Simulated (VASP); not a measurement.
# Mn (P6/mmm) in VASP: single point with PBE

Aim: the single point of Mn with PBE.

Everything below comes from runs of VASP 6.6.1. Logs are shortened: lines on timing, memory, paths and dates and some standing lists are left out, and cuts for length are marked.

## (1) The cell of the first run

Symmetry: P6/mmm, No. 191, hexagonal system. Conventional cell: a = 2.283 Å, b = 2.283 Å, c = 1.981 Å, α = 90.00°, β = 90.00°, γ = 120.00°. Mn (site symmetry 6/mmm) has 8 Mn at 1.98 to 2.28 Å within 2.6 Å.

This isn't the form of Mn at room conditions, which is a 58-atom cubic cell.

## (2) Single point, PBE, collinear spin, ferromagnetic start

File INCAR:

```
SYSTEM = Mn
ALGO = Normal ; EDIFF = 1E-6
ENCUT = 680 ; GGA = PE
GGA_COMPAT = .FALSE. ; ISIF = 2
ISMEAR = -1 ; ISPIN = 2
LASPH = .TRUE. ; LCHARG = .TRUE.
LELF = .TRUE. ; LMAXMIX = 4
LORBIT = 11 ; LREAL = .FALSE.
LVHAR = .TRUE. ; LWAVE = .FALSE.
MAGMOM = 3 ; NBANDS = 18
NELM = 200 ; PREC = Accurate
SIGMA = 0.08
```

File KPOINTS:

```
k-points
0
G
  19 19 18
  0 0 0
```

File POSCAR:

```
Mn
1.0
    2.2832697240      0.0000000000      0.0000000000
   -1.1416348620      1.9773695847      0.0000000000
    0.0000000000      0.0000000000      1.9813339996
Mn
1
Direct
    0.0000000000      0.0000000000      0.0000000000
```

Potentials or basis: VASP PAW PBE potentials, release 64 (Mn_sv).

Launch:

```
> cat potpaw_PBE.64/Mn_sv/POTCAR > POTCAR
> mpirun -np 1 vasp_std > vasp.out
```

OUTCAR:

```text
SYSTEM = Mn
   EDIFF = 1E-6
   ENCUT = 680
   GGA = PE
   ISIF = 2
   ISMEAR = -1
   ISPIN = 2
   LASPH = .TRUE.
   LORBIT = 11
   LREAL = .FALSE.
   NELM = 200
   PREC = Accurate

 ion  position               nearest neighbor table
   1  0.000  0.000  0.000-

  LATTYP: Found a hexagonal cell.
 ALAT       =     2.2832697240
 C/A-ratio  =     0.8677616923

  Lattice vectors:

 A1 = (   2.2832697240,   0.0000000000,   0.0000000000)
 A2 = (  -1.1416348620,   1.9773695847,   0.0000000000)
 A3 = (   0.0000000000,   0.0000000000,   1.9813339996)

Analysis of symmetry for initial positions (statically):
=====================================================================
 Subroutine PRICEL returns:
 Original cell was already a primitive cell.

 Routine SETGRP: Setting up the symmetry group for a
 hexagonal supercell.

 Subroutine GETGRP returns: Found 24 space group operations
 (whereof 24 operations were pure point group operations)
 out of a pool of 24 trial point group operations.

The static configuration has the point symmetry D_6h.

Analysis of symmetry for dynamics (positions and initial velocities):
=====================================================================
 Subroutine PRICEL returns:
 Original cell was already a primitive cell.

 Routine SETGRP: Setting up the symmetry group for a
 hexagonal supercell.

 Subroutine GETGRP returns: Found 24 space group operations
 (whereof 24 operations were pure point group operations)
 out of a pool of 24 trial point group operations.

The dynamic configuration has the point symmetry D_6h.

Analysis of structural, dynamic, and magnetic symmetry:
=====================================================================
 Subroutine PRICEL returns:
 Original cell was already a primitive cell.

 Routine SETGRP: Setting up the symmetry group for a
 hexagonal supercell.

 Subroutine GETGRP returns: Found 24 space group operations
 (whereof 24 operations were pure point group operations)
 out of a pool of 24 trial point group operations.

The overall configuration has the point symmetry D_6h.

 Subroutine INISYM returns: Found 24 space group operations
 (whereof 24 operations are pure point group operations),
 and found     1 'primitive' translations

----------------------------------------------------------------------------------------

[... 95 lines left out ...]
   NFREE  =      0    steps in history (QN), initial steepest desc. (CG)
   ISIF   =      2    stress and relaxation
   ISYM   =      2    0-nonsym 1-usesym 2-fastsym
   POTIM  = 0.5000    time-step for ionic-motion
   TEBEG  =    0.0;   TEEND  =   0.0 temperature during run
   PSTRESS=    0.0 pullay stress
   NELECT =      15.0000    total number of electrons
   NUPDOWN=      -1.0000    fix difference up-down
   EMIN   =  10.00;   EMAX   =-10.00  energy-range for DOS
   EFERMI =   0.00;   METHOD = LEGACY
   ISMEAR =    -1;   SIGMA  =   0.08  broadening in eV -4-tet -1-fermi 0-gaus
   EFERMI_NEDOS =   21; number of points for ismear=-14 and -15
   IALGO  =     38    algorithm
   IMIX   =      4    mixing-type and parameters
     AMIX     =   0.40;   BMIX     =  1.00
     AMIX_MAG =   1.60;   BMIX_MAG =  1.00
  volume/ion in A,a.u.               =       8.95        60.37
  Fermi-wavevector in a.u.,A,eV,Ry     =   1.944932  3.675388 51.467559  3.782759
  Thomas-Fermi vector in A             =   2.973761
   LORBIT       =     11    0 simple, 1 ext, 2 COOP (PROOUT), +10 PAW based schemes
   GGA     = PE    functional components
   LHFCALC =     F    Hartree Fock is set to
   AEXX    =    0.0000 exact exchange contribution
   IVDW    =     0    specifies the selected vdW correction
   LEPSILON=     F    determine dielectric tensor
   LRPA    =     F    only Hartree local field effects (RPA)
 spin polarized calculation
  energy-cutoff  :      680.00
  volume of cell :        8.95
 maximum number of plane-waves:       375
 NGX is ok and might be reduce to    20

 number of electron      15.0000008 magnetization       0.0002117

 number of electron      15.0000008 magnetization      -0.0000829

 Free energy of the ion-electron system (eV)
  ---------------------------------------------------
  ext. energy  EPLUGINS =         0.00000000
  ---------------------------------------------------
  free energy    TOTEN  =        -7.91388054 eV

  energy without entropy =       -7.88829581  energy(sigma->0) =       -7.90108818

 E-fermi :  17.8905     XC(G=0): -15.2004

 val. band max:       17.8840935968   @ k =   0.1053   0.1053   0.3333
 cond. band min:      17.8914288970   @ k =   0.2105   0.0526   0.2222
 fundamental gap:      0.0073353002
 Fermi energy:        17.8905438034

 spin component 1

 k-point     1 :       0.0000    0.0000    0.0000
  band No.  band energies     occupation
      1     -62.0553      1.00000
      2     -29.8714      1.00000
      3     -29.8714      1.00000
      4     -29.3962      1.00000
      5       8.4634      1.00000
      6      12.4765      1.00000
[... 493 lines left out ...]
     17      60.0067      0.00000
     18      62.7210      0.00000

 [... further k-points ...]

 spin component 2

 k-point     1 :       0.0000    0.0000    0.0000
  band No.  band energies     occupation
      1     -62.0554      1.00000
      2     -29.8716      1.00000
      3     -29.8716      1.00000
      4     -29.3963      1.00000
      5       8.4633      1.00000
      6      12.4764      1.00000
[... 493 lines left out ...]
     17      60.0067      0.00000
     18      62.7209      0.00000

 [... further k-points ...]
[... 5 lines left out ...]
  --------------------------------------------------------------------------------------
  -------------------------------------------------------------------------------------
  Total        5.2074733      5.2074733      5.2287357      0.0000000      0.0000000      0.0000000
  in kB      932.6847457    932.6847457    936.4929429      0.0000000      0.0000000      0.0000000
  external PRESSURE =     933.9541448 kB  Pullay stress =       0.0000000 kB

 VOLUME and BASIS-vectors are now :
 -----------------------------------------------------------------------------
  energy-cutoff  :      680.00
  volume of cell :        8.95
      direct lattice vectors                 reciprocal lattice vectors
     2.283269724  0.000000000  0.000000000     0.437968405  0.252861177  0.000000000
    -1.141634862  1.977369585  0.000000000     0.000000000  0.505722353  0.000000000
     0.000000000  0.000000000  1.981334000     0.000000000  0.000000000  0.504710463

 POSITION                                       TOTAL-FORCE (eV/Angst)
 -----------------------------------------------------------------------------------
      0.00000      0.00000      0.00000         0.000000      0.000000      0.000000
 -----------------------------------------------------------------------------------
    total drift:                               -0.000000     -0.000000     -0.000000

  FREE ENERGIE OF THE ION-ELECTRON SYSTEM (eV)
  ---------------------------------------------------
  free  energy   TOTEN  =        -7.9138805440 eV

  energy  without entropy=       -7.8882958092  energy(sigma->0) =       -7.90108818

 total charge

# of ion       s       p       d       tot
------------------------------------------
    1        2.305   6.108   5.022  13.435

 magnetization (x)

# of ion       s       p       d       tot
------------------------------------------
    1        0.000   0.000  -0.000  -0.000
```

OSZICAR:

```text
N       E                     dE             d eps       ncg     rms          rms(c)
DAV:   1     0.197948137714E+03    0.19795E+03   -0.94502E+03 32444   0.155E+03
DAV:   2     0.141449248679E+01   -0.19653E+03   -0.18143E+03 29104   0.413E+02
DAV:   3    -0.702673002602E+01   -0.84412E+01   -0.82383E+01 35522   0.103E+02
DAV:   4    -0.746193660733E+01   -0.43521E+00   -0.43189E+00 38994   0.187E+01
DAV:   5    -0.747148746546E+01   -0.95509E-02   -0.95467E-02 35578   0.261E+00    0.213E+01
DAV:   6    -0.776216578531E+01   -0.29068E+00   -0.10443E+00 35698   0.336E+01    0.589E+00
DAV:   7    -0.787690125511E+01   -0.11474E+00   -0.99636E-02 39316   0.460E+00    0.362E+00
DAV:   8    -0.790280375000E+01   -0.25902E-01   -0.87064E-03 51126   0.155E+00    0.155E+00
DAV:   9    -0.791262239610E+01   -0.98186E-02   -0.12778E-02 45118   0.156E+00    0.502E-01
DAV:  10    -0.791371085314E+01   -0.10885E-02   -0.54629E-04 41716   0.557E-01    0.183E-01
DAV:  11    -0.791388216377E+01   -0.17131E-03   -0.10942E-04 44884   0.184E-01    0.532E-02
DAV:  12    -0.791388143042E+01    0.73335E-06   -0.17114E-05 46028   0.650E-02    0.182E-02
DAV:  13    -0.791387995897E+01    0.14715E-05   -0.25200E-06 37988   0.180E-02    0.638E-03
DAV:  14    -0.791388054396E+01   -0.58499E-06   -0.87271E-07 26572   0.111E-02
   1 F= -.79138805E+01 E0= -.79010882E+01  d E =-.255847E-01  mag=    -0.0000
```

Run time: 3.9 min. Hardware: 1 thread of AMD EPYC 7R43 (Zen 3), shared host; peak memory 0.2 GiB.

What came out:

| Property | Result |
| --- | --- |
| Free energy | -7.9139 eV |
| Pressure | 93.4 GPa |
| Net moment | 0.00 μB per cell |
| Valence electrons inside the program's atomic spheres | Mn 13.44 |

Stress tensor (GPa, compression positive):
```
93.27  0.00  0.00
 0.00 93.27  0.00
 0.00  0.00 93.65
```

Levels at points of the mesh, in eV from the Fermi level:
Spin up:
```csv
k point,band 3,band 4,band 5,band 6,band 7,band 8,band 9,band 10,band 11,band 12
"(0.00, 0.00, 0.00)",-47.76,-47.29,-9.43,-5.41,-1.83,-1.83,2.60,2.60,21.13,27.28
"(0.00, 0.00, 0.50)",-47.47,-47.47,-3.91,-1.02,-1.02,-0.75,-0.75,-0.46,10.92,28.25
```
Spin down:
```csv
k point,band 4,band 5,band 6,band 7,band 8,band 9,band 10,band 11
"(0.00, 0.00, 0.00)",-47.29,-9.43,-5.41,-1.83,-1.83,2.60,2.60,21.13
"(0.00, 0.00, 0.50)",-47.47,-3.91,-1.02,-1.02,-0.75,-0.75,-0.46,10.92
```

Caveat: atoms lie so close that the PAW spheres overlap strongly, which falsifies energies and pressures; the cell stands under pressure; the moments typed at the start vanished in this run.
